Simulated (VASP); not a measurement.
Input of a VASP 6.6.1 run:

INCAR

```
SYSTEM = Sr2SO
PREC = Accurate ; ENCUT = 600
EDIFF = 1E-6 ; ISMEAR = 1
SIGMA = 0.2 ; LREAL = .False.
LASPH = .True. ; NELM = 120
ALGO = Normal ; ISIF = 2
LWAVE = .False. ; LCHARG = .False.
GGA = PE ; NBANDS = 24
GGA_COMPAT = .False.
```

File KPOINTS:

```
Automatic mesh
0
Gamma
  4 4 4
  0 0 0
```

POSCAR

```
Sr2SO
1.0
    4.0208837633      0.0000000000      0.0000000000
    0.0000000000      4.0208837633      0.0000000000
    0.0000000000      0.0000000000      5.6918927016
O Sr S
1 2 1
Direct
    0.0000000000      0.0000000000      0.0000000000
    0.0000000000      0.0000000000      0.5000000000
    0.5000000000      0.5000000000      0.0000000000
    0.5000000000      0.5000000000      0.5000000000
```

Potentials or basis: VASP PAW PBE potentials, release 64 (O, Sr_sv, S).

The run is started by

```console
$ cat potpaw_PBE.64/O/POTCAR potpaw_PBE.64/Sr_sv/POTCAR potpaw_PBE.64/S/POTCAR > POTCAR
$ mpirun -np 1 vasp_std > vasp.out
```

(1) Predict the band gap on the k mesh.

(2) What does it give for the pressure?

## Answers

(1) 2.18 eV.

(2) 1.0 GPa.

Cost: the PBE single point behind this (4 atoms in its input) took 33 s on one MPI rank of Intel Xeon (Emerald Rapids). The host was shared with other jobs.
